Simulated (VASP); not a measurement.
Crystal: B.

```xyz
6
Lattice="1.4374 -2.7371 0.0000 1.4374 2.7371 0.0000 0.0000 0.0000 5.4663" Properties=species:S:1:pos:R:3 pbc="T T T"
B     1.4374    1.8863    3.8533
B     1.4374   -1.8863    3.8533
B     1.4374   -1.8863    1.6131
B     1.4374    1.8863    1.6131
B     1.4374    0.8390    0.0000
B     1.4374   -0.8390    0.0000
```

The cell was generated, and may not be a known phase.

```yaml
Program: VASP 6.6.1
Task: relaxation of cell and atoms
Functional: PBE
Potentials_or_basis: VASP PAW PBE potentials, release 64 (B)
Cutoff: 600 eV
k_mesh: 14 × 14 × 8
Occupations: gaussian, width 0.1 eV
Spin: no spin polarisation
```

At the start: pressure 0.3 GPa; volume 7.17 Å³/atom.

Question: How do energy, volume and symmetry change on relaxing?

Answer: Over 47 steps the energy falls by 29.5 meV/atom and the volume is 8.67 Å³/atom (+20.9 %); space group Cmmm (No. 65, to 0.1 Å) before and after.

Step by step:
| step | energy change (eV) | largest force (eV/Å) | pressure (GPa) | volume (Å³) |
| --- | --- | --- | --- | --- |
| 1 | 0.0000 | 0.0536 | 0.26 | 43.01 |
| 3 | -0.0040 | 0.1507 | 1.02 | 43.08 |
| 5 | -0.0069 | 0.1416 | 0.23 | 43.40 |
| 7 | -0.0173 | 0.2097 | -2.06 | 44.36 |
| 9 | -0.0196 | 0.3044 | -3.12 | 44.86 |
| 11 | -0.0237 | 0.3241 | -3.24 | 45.03 |
| 13 | -0.0427 | 0.4013 | -3.59 | 45.80 |
| 15 | -0.0905 | 0.7167 | -3.46 | 48.78 |
| 17 | -0.1068 | 0.5178 | -2.84 | 48.44 |
| 19 | -0.1198 | 0.3107 | 1.74 | 49.63 |
| 21 | -0.1421 | 0.1982 | 0.15 | 49.23 |
| 23 | -0.1434 | 0.2421 | 4.06 | 49.88 |
| 25 | -0.1691 | 0.0887 | 2.05 | 49.57 |
| 27 | -0.1730 | 0.0483 | 0.33 | 50.02 |
| 29 | -0.1733 | 0.0326 | -0.01 | 50.15 |
| 31 | -0.1736 | 0.0318 | -0.03 | 50.28 |
| 33 | -0.1740 | 0.0574 | 0.15 | 50.36 |
| 35 | -0.1744 | 0.0268 | 0.15 | 50.43 |
| 37 | -0.1744 | 0.1729 | 0.11 | 50.76 |
| 39 | -0.1748 | 0.0806 | 0.12 | 50.63 |
| 41 | -0.1754 | 0.0611 | 0.07 | 50.91 |
| 43 | -0.1759 | 0.0522 | 0.06 | 51.37 |
| 45 | -0.1765 | 0.0318 | 0.23 | 51.75 |
| 47 | -0.1769 | 0.0071 | 0.04 | 52.02 |

Final structure:
```xyz
6
Lattice="1.3995 -2.7484 0.0000 1.3995 2.7484 0.0000 0.0000 0.0000 6.7616" Properties=species:S:1:pos:R:3 pbc="T T T"
B     1.3995    1.9041    5.1753
B     1.3995   -1.9041    5.1753
B     1.3995   -1.9041    1.5864
B     1.3995    1.9041    1.5864
B     1.3995    0.8395    0.0000
B     1.3995   -0.8395    0.0000
```

Caveat: the volume moved by over 15 % at a fixed basis, so the end points are rough; this functional lacks dispersion, which binds layers or chains, so the pressure and a relaxed spacing across them are unreliable.

Run time: the PBE cell relaxation behind this (6 atoms in its input) took 52 min of wall time on one MPI rank of Intel Xeon Platinum 8488C (Sapphire Rapids). Launch command: `mpirun -np 1 vasp_std > vasp.out`. The host was shared, so the time is rough.
